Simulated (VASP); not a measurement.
# MgO2 (R-3m) in VASP: single point with PBEsol

Aim: the single point of MgO2 with PBEsol.

All numbers are computed with VASP 6.6.1; they aren't measurements. Logs are shortened: lines on timing, memory, paths and dates and some standing lists are left out, and cuts for length are marked.

## (1) The cell of the first run

The structure is trigonal, space group R-3m (No. 166). The conventional cell has a = 3.210 Å, b = 3.210 Å, c = 10.482 Å, α = 90.00°, β = 90.00°, γ = 120.00°. Within 2.8 Å of Mg (site symmetry -3m) lie 6 O at 2.11 Å. O (site symmetry 3m) has 1 O at 1.49 Å within 2.0 Å.

## (2) Single point, PBEsol

Input file INCAR:

```
SYSTEM = MgO2
  PREC = Accurate
  ENCUT = 600
  EDIFF = 1E-6
  ISMEAR = 0
  SIGMA = 0.05
  LREAL = .False.
  LASPH = .True.
  NELM = 120
  ALGO = Normal
  ISIF = 2
  LWAVE = .False.
  LCHARG = .True.
  GGA = PS
  LELF = .True.
  LVHAR = .True.
  NBANDS = 14
  GGA_COMPAT = .False.
```

Input file KPOINTS:

```
regular mesh
0
Gamma
  12 12 12
  0 0 0
```

Input file POSCAR:

```
MgO2
1.0
    3.9549420000      0.0000000000      0.0000000000
    2.6526433853      2.9334364309      0.0000000000
    2.6526433853      1.1776405889      2.6866730239
Mg O
1 2
Direct
    0.0000000000      0.0000000000      0.0000000000
    0.4287860000      0.4287860000      0.4287860000
    0.5712140000      0.5712140000      0.5712140000
```

Potentials or basis: VASP PAW PBE potentials, release 64 (Mg, O).

Launch:

```bash
cat potpaw_PBE.64/Mg/POTCAR potpaw_PBE.64/O/POTCAR > POTCAR
mpirun -np 1 vasp_std > vasp.out
```

OUTCAR:

```text
SYSTEM = MgO2
   PREC = Accurate
   ENCUT = 600
   EDIFF = 1E-6
   ISMEAR = 0
   LREAL = .False.
   LASPH = .True.
   NELM = 120
   ISIF = 2
   GGA = PS

 ion  position               nearest neighbor table
   1  0.000  0.000  0.000-   3 2.11   2 2.11   2 2.11   3 2.11   2 2.11   3 2.11
   2  0.429  0.429  0.429-   3 1.49   1 2.11   1 2.11   1 2.11
   3  0.571  0.571  0.571-   2 1.49   1 2.11   1 2.11   1 2.11

  LATTYP: Found a trigonal (rhomboedric) cell.
 ALAT       =     3.9549420000
 COS(alpha) =     0.6707161281

  Lattice vectors:

 A1 = (   3.9549420000,   0.0000000000,   0.0000000000)
 A2 = (   2.6526433853,   2.9334364309,   0.0000000000)
 A3 = (   2.6526433853,   1.1776405889,   2.6866730239)

Analysis of symmetry for initial positions (statically):
=====================================================================
 Subroutine PRICEL returns:
 Original cell was already a primitive cell.

 Routine SETGRP: Setting up the symmetry group for a
 trigonal (rhombohedral) supercell.

 Subroutine GETGRP returns: Found 12 space group operations
 (whereof 12 operations were pure point group operations)
 out of a pool of 12 trial point group operations.

The static configuration has the point symmetry D_3d.

Analysis of symmetry for dynamics (positions and initial velocities):
=====================================================================
 Subroutine PRICEL returns:
 Original cell was already a primitive cell.

 Routine SETGRP: Setting up the symmetry group for a
 trigonal (rhombohedral) supercell.

 Subroutine GETGRP returns: Found 12 space group operations
 (whereof 12 operations were pure point group operations)
 out of a pool of 12 trial point group operations.

The dynamic configuration has the point symmetry D_3d.

 Subroutine INISYM returns: Found 12 space group operations
 (whereof 12 operations are pure point group operations),
 and found     1 'primitive' translations

----------------------------------------------------------------------------------------

                                     Primitive cell

  volume of cell :      31.1696

  direct lattice vectors                    reciprocal lattice vectors
     3.954942000  0.000000000  0.000000000     0.252848209 -0.228645189 -0.149424314
     2.652643385  2.933436431  0.000000000     0.000000000  0.340897109 -0.149424314
     2.652643385  1.177640589  2.686673024     0.000000000  0.000000000  0.372207556

  length of vectors
     3.954942000  3.954942000  3.954942000     0.372207556  0.372207556  0.372207556

  position of ions in fractional coordinates (direct lattice)
     0.000000000  0.000000000  0.000000000
     0.428786000  0.428786000  0.428786000
     0.571214000  0.571214000  0.571214000

  ion indices of the primitive-cell ions
   primitive index   ion index
                 1           1
                 2           2
                 3           3

----------------------------------------------------------------------------------------

 KPOINTS: regular mesh

Automatic generation of k-mesh.
 Grid dimensions read from file:
 generate k-points for:   12   12   12

 Generating k-lattice:

  Cartesian coordinates                     Fractional coordinates (reciprocal lattice)
     0.021070684 -0.019053766 -0.012452026     0.083333333  0.000000000 -0.000000000
     0.000000000  0.028408092 -0.012452026     0.000000000  0.083333333 -0.000000000
     0.000000000  0.000000000  0.031017296     0.000000000  0.000000000  0.083333333

  Length of vectors
     0.031017296  0.031017296  0.031017296

  Shift w.r.t. Gamma in fractional coordinates (k-lattice)
     0.000000000  0.000000000  0.000000000

 Subroutine IBZKPT returns following result:
 ===========================================

 Found    189 irreducible k-points:

 Following reciprocal coordinates:
            Coordinates               Weight
  0.000000  0.000000  0.000000      1.000000
  0.083333 -0.000000  0.000000      6.000000
  0.166667  0.000000  0.000000      6.000000
  0.250000 -0.000000 -0.000000      6.000000
  0.333333 -0.000000 -0.000000      6.000000
  0.416667 -0.000000 -0.000000      6.000000
[... 16 lines left out ...]
  0.500000  0.166667 -0.000000     12.000000
 -0.416667  0.166667  0.000000     12.000000
 [... further k-points ...]
   k-points           NKPTS =    189   k-points in BZ     NKDIM =    189   number of bands    NBANDS=     14
   number of dos      NEDOS =    301   number of ions     NIONS =      3
   total plane-waves  NPLWV =  32768
   dimension x,y,z NGX =    32 NGY =   32 NGZ =   32
   dimension x,y,z NGXF=    64 NGYF=   64 NGZF=   64
   ions per type =               1   2
   NGX,Y,Z   is equivalent  to a cutoff of  13.45, 13.45, 13.45 a.u.
   NGXF,Y,Z  is equivalent  to a cutoff of  26.90, 26.90, 26.90 a.u.
 SYSTEM =  MgO2
   PREC   = accura    normal or accurate (medium, high low for compatibility)
   ISTART =      0    job   : 0-new  1-cont  2-samecut
   ICHARG =      2    charge: 1-file 2-atom 10-const
   ISPIN  =      1    spin polarized calculation?
   LNONCOLLINEAR =      F non collinear calculations
   LSORBIT =      F    spin-orbit coupling
   LASPH  =      T    aspherical Exc in radial PAW
   ENCUT  =  600.0 eV  44.10 Ry    6.64 a.u.   7.90  7.90  7.90*2*pi/ulx,y,z
   NELM   =    120;   NELMIN=  2; NELMDL= -5     # of ELM steps
   EDIFF  = 0.1E-05   stopping-criterion for ELM
   LREAL  =      F    real-space projection
   EDIFFG = 0.1E-04   stopping-criterion for IOM
   NSW    =      0    number of steps for IOM
   IBRION =     -1    ionic relax: 0-MD 1-quasi-New 2-CG
   NFREE  =      0    steps in history (QN), initial steepest desc. (CG)
   ISIF   =      2    stress and relaxation
   ISYM   =      2    0-nonsym 1-usesym 2-fastsym
   POTIM  = 0.5000    time-step for ionic-motion
   TEBEG  =    0.0;   TEEND  =   0.0 temperature during run
   PSTRESS=    0.0 pullay stress
   NELECT =      14.0000    total number of electrons
   NUPDOWN=      -1.0000    fix difference up-down
   EMIN   =  10.00;   EMAX   =-10.00  energy-range for DOS
   EFERMI =   0.00;   METHOD = LEGACY
   ISMEAR =     0;   SIGMA  =   0.05  broadening in eV -4-tet -1-fermi 0-gaus
   EFERMI_NEDOS =   21; number of points for ismear=-14 and -15
   IALGO  =     38    algorithm
   IMIX   =      4    mixing-type and parameters
     AMIX     =   0.40;   BMIX     =  1.00
     AMIX_MAG =   1.60;   BMIX_MAG =  1.00
  volume/ion in A,a.u.               =      10.39        70.11
  Fermi-wavevector in a.u.,A,eV,Ry     =   1.253739  2.369222 21.386458  1.571860
  Thomas-Fermi vector in A             =   2.387577
   LORBIT       =      0    0 simple, 1 ext, 2 COOP (PROOUT), +10 PAW based schemes
   GGA     = PS    functional components
   LHFCALC =     F    Hartree Fock is set to
   AEXX    =    0.0000 exact exchange contribution
   IVDW    =     0    specifies the selected vdW correction
   LEPSILON=     F    determine dielectric tensor
   LRPA    =     F    only Hartree local field effects (RPA)
 non-spin polarized calculation
 Gauss-broadening in eV      SIGMA  =   0.05
  energy-cutoff  :      600.00
  volume of cell :       31.17
 maximum number of plane-waves:      1064
   NGX = 15   NGY = 15   NGZ = 15

 number of electron      13.9999996 magnetization

 Free energy of the ion-electron system (eV)
  ---------------------------------------------------
  ext. energy  EPLUGINS =         0.00000000
  ---------------------------------------------------
  free energy    TOTEN  =       -17.21107185 eV

  energy without entropy =      -17.21107185  energy(sigma->0) =      -17.21107185

 E-fermi :   2.8816     XC(G=0): -10.4416

 val. band max:        2.5891955858   @ k =   0.5000   0.5000   0.5000
 cond. band min:       4.7954425666   @ k =   0.5000   0.5000   0.5000
 fundamental gap:      2.2062469808
 Fermi energy:         2.8816054833

 k-point     1 :       0.0000    0.0000    0.0000
  band No.  band energies     occupation
      1     -18.6683      2.00000
      2     -11.8874      2.00000
      3      -5.1188      2.00000
      4      -0.7352      2.00000
      5      -0.7352      2.00000
      6       1.7764      2.00000
      7       1.7764      2.00000
      8       7.0639      0.00000
      9       7.3656      0.00000
     10      14.5689      0.00000
     11      16.3942      0.00000
     12      17.2639      0.00000
     13      17.2639      0.00000
     14      19.0074      0.00000

 k-point     2 :       0.0833   -0.0000    0.0000
  band No.  band energies     occupation
      1     -18.6368      2.00000
      2     -11.9076      2.00000
      3      -5.0677      2.00000
      4      -0.9374      2.00000
      5      -0.7594      2.00000
      6       1.7259      2.00000
      7       1.7445      2.00000
      8       7.1709      0.00000
      9       7.5265      0.00000
     10      14.5968      0.00000
     11      16.5011      0.00000
     12      16.5412      0.00000
     13      17.4549      0.00000
     14      18.6897      0.00000

 k-point     3 :       0.1667    0.0000    0.0000
  band No.  band energies     occupation
      1     -18.5490      2.00000
      2     -11.9627      2.00000
      3      -4.9258      2.00000
      4      -1.4513      2.00000
      5      -0.8237      2.00000
      6       1.6107      2.00000
      7       1.6585      2.00000
      8       7.1910      0.00000
      9       8.1831      0.00000
     10      14.6673      0.00000
     11      15.3291      0.00000
     12      16.7988      0.00000
     13      17.9801      0.00000
     14      18.0110      0.00000

 k-point     4 :       0.2500   -0.0000   -0.0000
  band No.  band energies     occupation
      1     -18.4253      2.00000
      2     -12.0382      2.00000
      3      -4.7227      2.00000
      4      -2.0980      2.00000
      5      -0.9091      2.00000
      6       1.5035      2.00000
      7       1.5430      2.00000
      8       7.0923      0.00000
      9       9.1168      0.00000
     10      14.2152      0.00000
     11      14.8444      0.00000
     12      16.9017      0.00000
     13      17.4645      0.00000
     14      18.8567      0.00000

 k-point     5 :       0.3333   -0.0000   -0.0000
  band No.  band energies     occupation
      1     -18.2968      2.00000
      2     -12.1145      2.00000
      3      -4.4889      2.00000
      4      -2.7270      2.00000
      5      -0.9916      2.00000
      6       1.4298      2.00000
      7       1.4527      2.00000
      8       6.9230      0.00000
      9      10.0656      0.00000
     10      13.4319      0.00000
     11      14.9424      0.00000
[... 276 lines left out ...]
 k-point    22 :       0.4167    0.1667   -0.0000
  band No.  band energies     occupation
      1     -18.2056      2.00000
      2     -12.3093      2.00000
      3      -4.0701      2.00000
      4      -2.8135      2.00000
      5      -1.3324      2.00000
      6       1.0502      2.00000
      7       1.8297      2.00000
      8       6.5949      0.00000
      9      10.8742      0.00000
     10      12.9444      0.00000
     11      14.4489      0.00000
     12      16.7949      0.00000
     13      17.7814      0.00000
     14      19.5003      0.00000

 k-point    23 :       0.5000    0.1667   -0.0000
  band No.  band energies     occupation
      1     -18.1361      2.00000
      2     -12.2995      2.00000
      3      -3.9471      2.00000
      4      -3.1762      2.00000
      5      -1.4295      2.00000
      6       1.0576      2.00000
      7       1.6379      2.00000
      8       6.5790      0.00000
      9      11.7043      0.00000
     10      12.5470      0.00000
     11      14.7573      0.00000
     12      16.8067      0.00000
     13      17.2990      0.00000
     14      19.6988      0.00000

 k-point    24 :      -0.4167    0.1667    0.0000
  band No.  band energies     occupation
      1     -18.1249      2.00000
      2     -12.2437      2.00000
      3      -4.1045      2.00000
      4      -3.1211      2.00000
      5      -1.4843      2.00000
      6       1.1236      2.00000
      7       1.4215      2.00000
      8       6.6726      0.00000
      9      11.7582      0.00000
     10      12.7338      0.00000
     11      15.0426      0.00000
     12      16.8039      0.00000
     13      17.0135      0.00000
     14      19.6879      0.00000

 [... further k-points ...]

------------------------ aborting loop because EDIFF is reached ----------------------------------------

  FORCE on cell =-STRESS in cart. coord.  units (eV):
  Direction    XX          YY          ZZ          XY          YZ          ZX
  --------------------------------------------------------------------------------------
  -------------------------------------------------------------------------------------
  Total       -1.1645885     -0.9438347     -0.9127893     -0.1220608     -0.0354135     -0.0797692
  in kB      -59.8620345    -48.5148737    -46.9190824     -6.2741519     -1.8203216     -4.1002868
  external PRESSURE =     -51.7653302 kB  Pullay stress =       0.0000000 kB

 VOLUME and BASIS-vectors are now :
 -----------------------------------------------------------------------------
  energy-cutoff  :      600.00
  volume of cell :       31.17
      direct lattice vectors                 reciprocal lattice vectors
     3.954942000  0.000000000  0.000000000     0.252848209 -0.228645189 -0.149424314
     2.652643385  2.933436431  0.000000000     0.000000000  0.340897109 -0.149424314
     2.652643385  1.177640589  2.686673024     0.000000000  0.000000000  0.372207556

 POSITION                                       TOTAL-FORCE (eV/Angst)
 -----------------------------------------------------------------------------------
      0.00000      0.00000      0.00000         0.000000      0.000000      0.000000
      3.97066      1.76277      1.15201         0.118990      0.052825      0.034523
      5.28957      2.34830      1.53467        -0.118990     -0.052825     -0.034523
 -----------------------------------------------------------------------------------
    total drift:                               -0.000000      0.000000     -0.000000

  FREE ENERGIE OF THE ION-ELECTRON SYSTEM (eV)
  ---------------------------------------------------
  free  energy   TOTEN  =       -17.2110718463 eV

  energy  without entropy=      -17.2110718463  energy(sigma->0) =      -17.21107185
```

Wall time 94 s (1 thread of Intel Xeon (Emerald Rapids), shared host); peak memory 0.25 GiB.

Results:

```
Free energy            : -17.2111 eV
Pressure               : -5.2 GPa
Largest force          : 0.135 eV/Å
Band gap on the k mesh : 2.21 eV
```

Forces in eV/Å, atoms in the order of the input:
```
Mg   0.000  0.000  0.000
O    0.119  0.053  0.035
O   -0.119 -0.053 -0.035
```

Levels at points of the mesh, in eV from the valence-band top:
```tsv
k point	band 4	band 5	band 6	band 7	band 8	band 9	band 10	band 11
(0.00, 0.00, 0.00)	-3.32	-3.32	-0.81	-0.81	4.47	4.78	11.98	13.81
(0.50, 0.00, 0.00)	-6.07	-3.66	-1.27	-1.13	4.11	8.50	10.12	12.43
(0.50, 0.50, 0.00)	-5.39	-4.34	-2.17	-0.13	3.45	7.70	10.90	12.24
(0.50, 0.50, 0.50)	-3.85	-3.85	0.00	0.00	2.21	4.87	9.29	14.06
```

Caveat: the cell stands under tension; the PAW data sets were made with another functional, which shifts forces and pressure a little.
